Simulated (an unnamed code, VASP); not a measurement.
# One calculation of I, two programs

File INCAR:

```
SYSTEM = I
PREC = Accurate
ENCUT = 600
EDIFF = 1E-6
ISMEAR = -1
SIGMA = 0.05
LREAL = .False.
LASPH = .True.
NELM = 60
ALGO = Normal
ISIF = 3
LWAVE = .False.
LCHARG = .False.
GGA = PE
IBRION = 2
NSW = 60
EDIFFG = -0.01
```

The input KPOINTS:

```
regular mesh
0
Gamma
  7 7 3
  0 0 0
```

File POSCAR:

```
I
1.0
    3.6350350000     -2.3950200000      0.0000000000
    3.6350350000      2.3950200000      0.0000000000
    0.0000000000      0.0000000000      9.7934400000
I
4
Direct
    0.6493000000      0.3507000000      0.3844000000
    0.1493000000      0.8507000000      0.1156000000
    0.3507000000      0.6493000000      0.6156000000
    0.8507000000      0.1493000000      0.8844000000
```

File input.yaml:

```yaml
crystal:
  lattice:
    - [3.635035, -2.39502, 0.0]
    - [3.635035, 2.39502, 0.0]
    - [0.0, 0.0, 9.79344]
  atoms:
    - { symbol: I, position: [0.6493, 0.3507, 0.3844] }
    - { symbol: I, position: [0.1493, 0.8507, 0.1156] }
    - { symbol: I, position: [0.3507, 0.6493, 0.6156] }
    - { symbol: I, position: [0.8507, 0.1493, 0.8844] }
hamiltonian:
  xc: pbe
  pseudopotentials: { kind: paw }
kpoints:
  mp_grid: { grid: [7, 7, 3] }
scf:
  occupations: { method: fermi_dirac, width: 0.05 }
output:
  forces: true
  stress: true
relax:
  f_tol: 0.01
  max_steps: 40
  cell: { stress_tol: 0.05 }
```

Alike in both runs: task relaxation of cell and atoms; functional PBE; k mesh 7 × 7 × 3; occupations fermi-dirac, width 0.05 eV; no spin polarisation.

|  | VASP | unnamed code |
| --- | --- | --- |
| version | VASP 6.6.1 | unnamed code |
| potentials or method | VASP PAW PBE potentials, release 64 (I) | unnamed-code PAW |
| plane-wave cutoff (eV) | 600 | 420 |
| valence electrons in the cell | 28 | 68 |

The unnamed code gave:

```
relaxed volume (Å³/atom)                                                      : 51.01
relaxed length of the cell vector where the two differ most in proportion (Å) : 5.055
```

Estimate VASP's values.

relaxed volume (Å³/atom): 51.35; relaxed length of the cell vector where the two differ most in proportion (Å): 5.086.

VASP's potentials hold 28 valence electrons a cell and the unnamed code's 68, so a difference there can come from the potentials and not from the codes.

Spin-orbit coupling is off throughout. Noted on VASP's run: the volume moved by over 15 %. Noted on the unnamed code's run: the volume moved by over 15 %; odd divisions of the mesh miss points on the zone boundary, where band edges often lie, so the gap on the mesh can be too wide; the plane-wave basis is chosen anew once the cell has moved, so the energies of steps on either side of that aren't comparable.

Cost of the runs:

- unnamed code: 53 s of wall time on 2 threads of an Intel Xeon Platinum 8375C (Ice Lake), started by `dft run input.yaml --threads 2 --pin off --max-ram 5632MiB --backend cpu --events-out ev --progress --plain --runs-dir out`.

Each run was timed once on a host shared with other jobs, which can slow it. The unnamed code's time covers its whole relaxation, of 14 steps. The unnamed code was a development build.
